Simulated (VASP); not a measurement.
Runs of VASP 6.6.1 on Sn. The structure is that of space group Fd-3m (No. 227), or close to it. The cells are those of the table. This isn't the form of Sn at room conditions, which is tetragonal (white tin).

```tsv
cell	gap on the mesh (eV)	pressure (GPa)
a = 3.408 Å, angles 60.0°, 2 atoms	none	326.6
a = 4.626 Å, angles 60.0°, 2 atoms	none	-0.1
a = 4.548 Å, angles 60.0°, 2 atoms	none	2.3
a = 3.790 Å, angles 60.0°, 2 atoms	none	(a)
a = 3.545 Å, angles 60.0°, 2 atoms	none	216.9
a = 4.382 Å, angles 60.0°, 2 atoms	-	(b)
```

Alike in all rows: task single point; level PBEsol; potentials or basis VASP PAW PBE potentials, release 64 (Sn_d); no spin polarisation; k mesh 10 × 10 × 10; cutoff (eV) 520; smearing fermi-dirac 0.1 eV.

**Question.** Fill in the values left out.

**Answer.** (a) 102.2; (b) 9.8.

Caveats: the PAW data sets were made with another functional, which shifts forces and pressure a little; spin-orbit coupling is left out, which moves the levels of the heavy elements; the cell stands under pressure (at least some runs).

A k mesh can miss the band edges, and the runs leave out spin-orbit coupling on Sn.

A gap of «none» marks levels without a gap at the run's occupations.

Timing: 6 timed runs behind this (PBEsol single point; inputs of 2 atoms) took 48 s to 1.7 min of wall time each (median 82 s), on one MPI rank of Intel Xeon 8259CL. Launch command: `mpirun -np 1 vasp_std > vasp.out`. The hosts were shared with other jobs.
